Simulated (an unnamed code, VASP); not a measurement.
BaZn2H6: VASP beside the unnamed code

Contents of INCAR:

```
  PREC = Accurate
  ENCUT = 600
  EDIFF = 1E-7
  ISMEAR = 0
  SIGMA = 0.1
  LREAL = False
  LASPH = True
  NELM = 60
  ALGO = Normal
  ISIF = 3
  LWAVE = False
  LCHARG = False
  GGA = PE
  IBRION = 2
  NSW = 90
  EDIFFG = -0.04
```

File KPOINTS:

```
Automatic mesh
0
Gamma
  4 4 4
```

Contents of POSCAR:

```
BaZn2H6
1.0
    6.3972964900      0.0000000000      0.0000000000
    0.0000000000      6.3972964900      0.0000000000
    0.0000000000      0.0000000000      4.5235717300
Ba Zn H
1 2 6
Direct
    0.5000000000      0.5000000000      0.5000000000
    0.0000000000      0.5000000000      0.0000000000
    0.5000000000      0.0000000000      0.0000000000
    0.0000000000      0.5000000000      0.5000000000
    0.5000000000      0.0000000000      0.5000000000
    0.2500000000      0.7500000000      0.0000000000
    0.7500000000      0.2500000000      0.0000000000
    0.2500000000      0.2500000000      0.0000000000
    0.7500000000      0.7500000000      0.0000000000
```

Input for the unnamed code:

```yaml
crystal:
  lattice:
    - [6.39729649, 0.0, 0.0]
    - [0.0, 6.39729649, 0.0]
    - [0.0, 0.0, 4.52357173]
  atoms:
    - { symbol: Ba, position: [0.5, 0.5, 0.5] }
    - { symbol: Zn, position: [0.0, 0.5, 0.0] }
    - { symbol: Zn, position: [0.5, 0.0, 0.0] }
    - { symbol: H, position: [0.0, 0.5, 0.5] }
    - { symbol: H, position: [0.5, 0.0, 0.5] }
    - { symbol: H, position: [0.25, 0.75, 0.0] }
    - { symbol: H, position: [0.75, 0.25, 0.0] }
    - { symbol: H, position: [0.25, 0.25, 0.0] }
    - { symbol: H, position: [0.75, 0.75, 0.0] }
basis:
  ecutwfc: 420
kpoints:
  mp_grid: { grid: [4, 4, 4] }
hamiltonian:
  xc: pbe
scf:
  occupations: { method: gaussian, width: 0.1 }
  lower_state_search: "off"
output:
  forces: true
  stress: true
  eigenvalues: true
relax:
  adjacent_minimum: "off"
  f_tol: 0.04
  max_steps: 70
  cell: { stress_tol: 0.4 }
```

Change from the starting cell: ordered vacancies on the A sites of perovskite (P4/mmm, No. 123).

Alike in both runs: task relaxation of cell and atoms; functional PBE; k mesh 4 × 4 × 4; occupations gaussian, width 0.1 eV; no spin polarisation.

|  | VASP | unnamed code |
| --- | --- | --- |
| version | VASP 6.6.1 | unnamed code |
| potentials or method | VASP PAW PBE potentials, release 64 (Ba_sv, Zn, H), cutoff 600 eV | scalar-relativistic, plane waves, PAW |
| valence electrons in the cell | 40 | 40 |

|  | VASP | unnamed code | unnamed code less VASP |
| --- | --- | --- | --- |
| gap on the k mesh at the Fermi level, each at its own relaxed structure (eV) | none | none | - |
| relaxed volume (Å³/atom) | 12.53 | 12.37 | -0.166 |
| relaxed cell length with the largest relative difference (Å) | 3.956 | 3.922 | -0.0343 |

A gap of «none» marks a metal or a gap that the smearing closes.

Neither program's run includes spin-orbit coupling. Noted on VASP's run: the volume moved by over 15 %.

How long it took:

- unnamed code: 26 s of wall time on 1 thread of an Intel Xeon 6975P-C (Granite Rapids), started by `dft run input.yaml --threads 1 --pin off --max-ram 2048MiB --backend cpu --events-out ev --progress --plain --runs-dir out`.

Each time is that of a single run on a host shared with other jobs, which can slow it. The unnamed code's time covers its whole relaxation, of 7 steps. The unnamed code was a development build. These times show the scale of the cost.
